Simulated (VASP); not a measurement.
# SiSO in VASP: further runs

The runs below take SiSO through single point, with HSE06.

All numbers are computed with VASP 6.6.1; they aren't measurements. Logs are shortened: lines on timing, memory, paths and dates and some standing lists are left out, and cuts for length are marked.

### 1 The cell of the first run

The cell holds a slab with vacuum, 3 atoms: a = 2.934 Å, b = 2.934 Å, c = 28.749 Å, α = 90.00°, β = 90.00°, γ = 120.00°.

### 2 Single point, HSE06

POSCAR reads:

```
SiSO
1.0
    2.9344764937      0.0000000000      0.0000000000
   -1.4672382468      2.5413311903      0.0000000000
    0.0000000000      0.0000000000     28.7492293624
Si O S
1 1 1
Direct
    0.3333333333      0.6666666667      0.3184609566
    0.6666666667      0.3333333333      0.3537518441
    0.6666666667      0.3333333333      0.2669428079
```

INCAR.step1 reads:

```
SYSTEM = SiSO
PREC = Accurate ; ENCUT = 520
EDIFF = 1E-5 ; ISMEAR = -1
SIGMA = 0.02 ; LREAL = .False.
LASPH = .True. ; NELM = 120
ALGO = Normal ; ISIF = 2
LWAVE = .True. ; LCHARG = .False.
LDIPOL = .True. ; IDIPOL = 3
DIPOL = 0.5 0.5 0.313 ; GGA = PE
NBANDS = 15 ; GGA_COMPAT = .False.
NELMDL = -8
```

INCAR.step2 reads:

```
SYSTEM = SiSO
PREC = Accurate ; ENCUT = 520
EDIFF = 1E-6 ; ISMEAR = -1
SIGMA = 0.02 ; LREAL = .False.
LASPH = .True. ; NELM = 120
ALGO = Normal ; ISIF = 2
LWAVE = .False. ; LCHARG = .False.
LDIPOL = .True. ; IDIPOL = 3
DIPOL = 0.5 0.5 0.313 ; GGA = PE
LHFCALC = .True. ; HFSCREEN = 0.2079
PRECFOCK = Normal ; ISTART = 1
NBANDS = 15 ; GGA_COMPAT = .False.
```

KPOINTS reads:

```
regular mesh
0
Gamma
  9 9 1
  0 0 0
```

Potentials or basis: VASP PAW PBE potentials, release 64 (Si, O, S).

On the command line:

```
cat potpaw_PBE.64/Si/POTCAR potpaw_PBE.64/O/POTCAR potpaw_PBE.64/S/POTCAR > POTCAR
cp INCAR.step1 INCAR
mpirun -np 1 vasp_std > vasp.out
cp INCAR.step2 INCAR
mpirun -np 1 vasp_std > vasp.out
```

OUTCAR:

```text
SYSTEM = SiSO
   PREC = Accurate
   ENCUT = 520
   EDIFF = 1E-6
   ISMEAR = -1
   LREAL = .False.
   LASPH = .True.
   NELM = 120
   ISIF = 2
   GGA = PE
   LHFCALC = .True.
   HFSCREEN = 0.2079
   PRECFOCK = Normal
   ISTART = 1

 ion  position               nearest neighbor table
   1  0.333  0.667  0.318-   2 1.97   2 1.97   2 1.97   3 2.25   3 2.25   3 2.25
   2  0.667  0.333  0.354-   1 1.97   1 1.97   1 1.97
   3  0.667  0.333  0.267-   1 2.25   1 2.25   1 2.25

  LATTYP: Found a hexagonal cell.
 ALAT       =     2.9344764937
 C/A-ratio  =     9.7970555989

  Lattice vectors:

 A1 = (   2.9344764937,   0.0000000000,   0.0000000000)
 A2 = (  -1.4672382468,   2.5413311903,   0.0000000000)
 A3 = (   0.0000000000,   0.0000000000,  28.7492293624)

Analysis of symmetry for initial positions (statically):
=====================================================================
 Subroutine PRICEL returns:
 Original cell was already a primitive cell.

 Routine SETGRP: Setting up the symmetry group for a
 hexagonal supercell.

 Subroutine GETGRP returns: Found  6 space group operations
 (whereof  6 operations were pure point group operations)
 out of a pool of 24 trial point group operations.

The static configuration has the point symmetry C_3v.

Analysis of symmetry for dynamics (positions and initial velocities):
=====================================================================
 Subroutine PRICEL returns:
 Original cell was already a primitive cell.

 Routine SETGRP: Setting up the symmetry group for a
 hexagonal supercell.

 Subroutine GETGRP returns: Found  6 space group operations
 (whereof  6 operations were pure point group operations)
 out of a pool of 24 trial point group operations.

The dynamic configuration has the point symmetry C_3v.

 Subroutine INISYM returns: Found  6 space group operations
 (whereof  6 operations are pure point group operations),
 and found     1 'primitive' translations

----------------------------------------------------------------------------------------

                                     Primitive cell

  volume of cell :     214.3967

  direct lattice vectors                    reciprocal lattice vectors
     2.934476494  0.000000000  0.000000000     0.340776286  0.196747280  0.000000000
    -1.467238247  2.541331190  0.000000000     0.000000000  0.393494561  0.000000000
     0.000000000  0.000000000 28.749229362     0.000000000  0.000000000  0.034783541

  length of vectors
     2.934476494  2.934476494 28.749229362     0.393494561  0.393494561  0.034783541

  position of ions in fractional coordinates (direct lattice)
     0.333333333  0.666666667  0.318460957
     0.666666667  0.333333333  0.353751844
     0.666666667  0.333333333  0.266942808

  ion indices of the primitive-cell ions
   primitive index   ion index
                 1           1
                 2           2
                 3           3

----------------------------------------------------------------------------------------

 KPOINTS: regular mesh

Automatic generation of k-mesh.
 Grid dimensions read from file:
 generate k-points for:    9    9    1

 Generating k-lattice:

  Cartesian coordinates                     Fractional coordinates (reciprocal lattice)
     0.037864032  0.021860809  0.000000000     0.111111111  0.000000000  0.000000000
     0.000000000  0.043721618  0.000000000     0.000000000  0.111111111  0.000000000
     0.000000000  0.000000000  0.034783541     0.000000000  0.000000000  1.000000000

  Length of vectors
     0.043721618  0.043721618  0.034783541

  Shift w.r.t. Gamma in fractional coordinates (k-lattice)
     0.000000000  0.000000000  0.000000000

 Subroutine IBZKPT returns following result:
 ===========================================

 Found     12 irreducible k-points:

 Following reciprocal coordinates:
            Coordinates               Weight
  0.000000  0.000000  0.000000      1.000000
  0.111111 -0.000000  0.000000      6.000000
  0.222222 -0.000000  0.000000      6.000000
  0.333333  0.000000  0.000000      6.000000
  0.444444 -0.000000  0.000000      6.000000
  0.111111  0.111111  0.000000      6.000000
  0.222222  0.111111  0.000000     12.000000
  0.333333  0.111111  0.000000     12.000000
  0.444444  0.111111  0.000000      6.000000
  0.222222  0.222222  0.000000      6.000000
  0.333333  0.222222  0.000000     12.000000
  0.333333  0.333333  0.000000      2.000000
   k-points           NKPTS =     12   k-points in BZ     NKDIM =     81   number of bands    NBANDS=     15
   number of dos      NEDOS =    301   number of ions     NIONS =      3
   total plane-waves  NPLWV = 124416
   dimension x,y,z NGX =    24 NGY =   24 NGZ =  216
   dimension x,y,z NGXF=    48 NGYF=   48 NGZF=  432
   ions per type =               1   1   1
   NGX,Y,Z   is equivalent  to a cutoff of  13.60, 13.60, 12.49 a.u.
   NGXF,Y,Z  is equivalent  to a cutoff of  27.19, 27.19, 24.98 a.u.
 SYSTEM =  SiSO
   PREC   = accura    normal or accurate (medium, high low for compatibility)
   ISTART =      1    job   : 0-new  1-cont  2-samecut
   ICHARG =      0    charge: 1-file 2-atom 10-const
   ISPIN  =      1    spin polarized calculation?
   LNONCOLLINEAR =      F non collinear calculations
   LSORBIT =      F    spin-orbit coupling
   LASPH  =      T    aspherical Exc in radial PAW
   ENCUT  =  520.0 eV  38.22 Ry    6.18 a.u.   5.46  5.46 53.45*2*pi/ulx,y,z
   NELM   =    120;   NELMIN=  2; NELMDL=  0     # of ELM steps
   EDIFF  = 0.1E-05   stopping-criterion for ELM
   LREAL  =      F    real-space projection
   EDIFFG = 0.1E-04   stopping-criterion for IOM
   NSW    =      0    number of steps for IOM
   IBRION =     -1    ionic relax: 0-MD 1-quasi-New 2-CG
   NFREE  =      0    steps in history (QN), initial steepest desc. (CG)
   ISIF   =      2    stress and relaxation
   ISYM   =      3    0-nonsym 1-usesym 2-fastsym
   POTIM  = 0.5000    time-step for ionic-motion
   TEBEG  =    0.0;   TEEND  =   0.0 temperature during run
   PSTRESS=    0.0 pullay stress
   NELECT =      16.0000    total number of electrons
   NUPDOWN=      -1.0000    fix difference up-down
   EMIN   =  10.00;   EMAX   =-10.00  energy-range for DOS
   EFERMI =   0.00;   METHOD = LEGACY
   ISMEAR =    -1;   SIGMA  =   0.02  broadening in eV -4-tet -1-fermi 0-gaus
   EFERMI_NEDOS =   21; number of points for ismear=-14 and -15
   IALGO  =     38    algorithm
   IMIX   =      1    mixing-type and parameters
     AMIX     =   0.40;   BMIX     =  1.00
     AMIX_MAG =   1.60;   BMIX_MAG =  1.00
  volume/ion in A,a.u.               =      71.47       482.27
  Fermi-wavevector in a.u.,A,eV,Ry     =   0.689248  1.302490  6.463620  0.475063
  Thomas-Fermi vector in A             =   1.770279
   LORBIT       =      0    0 simple, 1 ext, 2 COOP (PROOUT), +10 PAW based schemes
   GGA     = PE    functional components
   LHFCALC =     T    Hartree Fock is set to
   PRECFOCK=normal    Normal, Fast or Accurate (Low or Medium for compatibility)
   ENCUT4O =  -1.0   cutoff for four orbital integrals eV
   NKREDX  =     1    reduce k-point grid by
   NKREDY  =     1    reduce k-point grid by
   NKREDZ  =     1    reduce k-point grid by
   AEXX    =    0.2500 exact exchange contribution
   HFSCREEN=    0.2079 screening length (either q_TF or 0.3 A-1)
   HFSCREENC=   0.2079 screening length for correlation (either q_TF or 0.3 A-1)
   ENCUTFOCK=  -1.0 apply spherical cutoff to Coloumb kernel
   IVDW    =     0    specifies the selected vdW correction
   LEPSILON=     F    determine dielectric tensor
   LRPA    =     F    only Hartree local field effects (RPA)
 non-spin polarized calculation
  energy-cutoff  :      520.00
  volume of cell :      214.40
 maximum number of plane-waves:      5903
 NGX is ok and might be reduce to    24
  NGX = 18; NGY = 18; NGZ =168

 number of electron      15.9999996 magnetization

 dipolmoment           0.000000      0.000000      0.044582 electrons x Angstroem

 Free energy of the ion-electron system (eV)
  ---------------------------------------------------
  ext. energy  EPLUGINS =         0.00000000
  ---------------------------------------------------
  free energy    TOTEN  =       -20.29618160 eV

  energy without entropy =      -20.29618160  energy(sigma->0) =      -20.29618160

 E-fermi :  -2.7634     XC(G=0):  -1.9425

 val. band max:       -3.1086484868   @ k =   0.0000   0.0000   0.0000
 cond. band min:      -2.4327043282   @ k =   0.0000   0.0000   0.0000
 fundamental gap:      0.6759441586
 Fermi energy:        -2.7633543828

 k-point     1 :       0.0000    0.0000    0.0000
  band No.  band energies     occupation
      1     -27.1417      2.00000
      2     -21.4767      2.00000
      3     -12.6782      2.00000
      4      -8.6333      2.00000
      5      -8.6333      2.00000
      6      -7.5345      2.00000
      7      -3.1086      2.00000
      8      -3.1086      2.00000
      9      -2.4327      0.00000
     10       1.4369      0.00000
     11       2.1527      0.00000
     12       2.5908      0.00000
     13       2.8468      0.00000
     14       3.1432      0.00000
     15       3.1432      0.00000
[... 181 lines left out ...]
 k-point    12 :       0.3333    0.3333    0.0000
  band No.  band energies     occupation
      1     -25.6061      2.00000
      2     -17.5344      2.00000
      3     -14.2719      2.00000
      4     -12.8712      2.00000
      5     -10.7460      2.00000
      6      -9.9234      2.00000
      7      -9.4055      2.00000
      8      -5.3408      2.00000
      9      -0.4740      0.00000
     10      -0.3797      0.00000
     11       4.7966      0.00000
     12       6.2433      0.00000
     13       6.4750      0.00000
     14       8.2882      0.00000
     15       8.9087      0.00000

------------------------ aborting loop because EDIFF is reached ----------------------------------------

 vacuum level on the upper side and lower side of the slab       (xc-potential included)         0.519        -0.538

  FORCE on cell =-STRESS in cart. coord.  units (eV):
  Direction    XX          YY          ZZ          XY          YZ          ZX
  --------------------------------------------------------------------------------------
  -------------------------------------------------------------------------------------
  Total       -0.5810039     -0.5810039     -0.6281980     -0.0000000      0.0000000      0.0000000
  in kB       -4.3418167     -4.3418167     -4.6944964     -0.0000000      0.0000000      0.0000000
  external PRESSURE =      -4.4593766 kB  Pullay stress =       0.0000000 kB

 VOLUME and BASIS-vectors are now :
 -----------------------------------------------------------------------------
  energy-cutoff  :      520.00
  volume of cell :      214.40
      direct lattice vectors                 reciprocal lattice vectors
     2.934476494  0.000000000  0.000000000     0.340776286  0.196747280  0.000000000
    -1.467238247  2.541331190  0.000000000     0.000000000  0.393494561  0.000000000
     0.000000000  0.000000000 28.749229362     0.000000000  0.000000000  0.034783541

 POSITION                                       TOTAL-FORCE (eV/Angst)
 -----------------------------------------------------------------------------------
     -0.00000      1.69422      9.15551         0.000000     -0.000000      0.002668
      1.46724      0.84711     10.17009        -0.000000      0.000000     -0.242281
      1.46724      0.84711      7.67440         0.000000     -0.000000      0.239613
 -----------------------------------------------------------------------------------
    total drift:                               -0.000002      0.000001     -0.000600

  FREE ENERGIE OF THE ION-ELECTRON SYSTEM (eV)
  ---------------------------------------------------
  free  energy   TOTEN  =       -20.2961816003 eV

  energy  without entropy=      -20.2961815992  energy(sigma->0) =      -20.29618160

 vacuum level on the upper side and lower side of the slab         2.886         1.817
```

Run time: 42 min. Hardware: 1 thread of Intel Xeon Platinum 8375C at 2.90GHz (Ice Lake), shared host; peak memory 0.51 GiB.

Results:

```
Free energy            : -20.2962 eV
Largest force          : 0.242 eV/Å
Band gap on the k mesh : 0.68 eV
```

Forces in eV/Å, atoms in the order of the input:
```
Si   0.000  0.000  0.003
O    0.000  0.000 -0.242
S    0.000  0.000  0.240
```

Caveat: the PAW data sets were made with another functional, which shifts forces and pressure a little.

### 3 Single point, HSE06 (uniaxial y strain -1.0%)

POSCAR reads:

```
SiSO
1.0
    2.9344764937      0.0000000000      0.0000000000
   -1.4672382468      2.5159178784      0.0000000000
    0.0000000000      0.0000000000     28.7492293624
Si O S
1 1 1
Direct
    0.2233686109      0.4467372218      0.3189354506
    0.5541284630      0.1082569259      0.3492455199
    0.8891695928      0.7783391855      0.2709746381
```

INCAR.step1 reads:

```
SYSTEM = SiSO
  PREC = Accurate
  ENCUT = 520
  EDIFF = 1E-5
  ISMEAR = 0
  SIGMA = 0.01
  LREAL = .FALSE.
  LASPH = .TRUE.
  NELM = 120
  ALGO = Normal
  ISIF = 2
  LWAVE = .TRUE.
  LCHARG = .FALSE.
  LDIPOL = .TRUE.
  IDIPOL = 3
  DIPOL = 0.5 0.5 0.313
  GGA = PE
  NBANDS = 15
  GGA_COMPAT = .FALSE.
  NELMDL = -8
  KPAR = 4
```

INCAR.step2 reads:

```
SYSTEM = SiSO
  PREC = Accurate
  ENCUT = 520
  EDIFF = 1E-6
  ISMEAR = 0
  SIGMA = 0.01
  LREAL = .FALSE.
  LASPH = .TRUE.
  NELM = 120
  ALGO = Normal
  ISIF = 2
  LWAVE = .FALSE.
  LCHARG = .FALSE.
  LDIPOL = .TRUE.
  IDIPOL = 3
  DIPOL = 0.5 0.5 0.313
  GGA = PE
  LHFCALC = .TRUE.
  HFSCREEN = 0.2079
  PRECFOCK = Normal
  ISTART = 1
  NBANDS = 15
  GGA_COMPAT = .FALSE.
  KPAR = 4
```

KPOINTS reads:

```
Automatic mesh
0
G
  9 9 1
  0 0 0
```

Potentials or basis: VASP PAW PBE potentials, release 64 (Si, O, S).

On the command line:

```
cat potpaw_PBE.64/Si/POTCAR potpaw_PBE.64/O/POTCAR potpaw_PBE.64/S/POTCAR > POTCAR
cp INCAR.step1 INCAR
mpirun -np 4 vasp_std > vasp.out
cp INCAR.step2 INCAR
mpirun -np 4 vasp_std > vasp.out
```

It took 17 min on 4 MPI ranks of Intel Xeon Platinum 8259CL at 2.50GHz (Skylake/Cascade Lake), shared host; peak memory 0.54 GiB.

It converged, with:

```
Free energy            : -22.0256 eV
Largest force          : 0.173 eV/Å
Band gap on the k mesh : 2.12 eV
```

Forces in eV/Å, atoms in the order of the input:
```
Si   0.000 -0.001  0.021
O    0.000  0.001 -0.173
S    0.000  0.000  0.153
```

Levels at points of the mesh, in eV from the valence-band top:
| k point | band 5 | band 6 | band 7 | band 8 | band 9 | band 10 | band 11 | band 12 |
| --- | --- | --- | --- | --- | --- | --- | --- | --- |
| (0.00, 0.00, 0.00) | -5.88 | -4.19 | -0.13 | 0.00 | 2.12 | 5.01 | 5.48 | 5.66 |

Caveat: the cell differs from its parent crystal (uniaxial y strain -1.0%); the PAW data sets were made with another functional, which shifts forces and pressure a little.
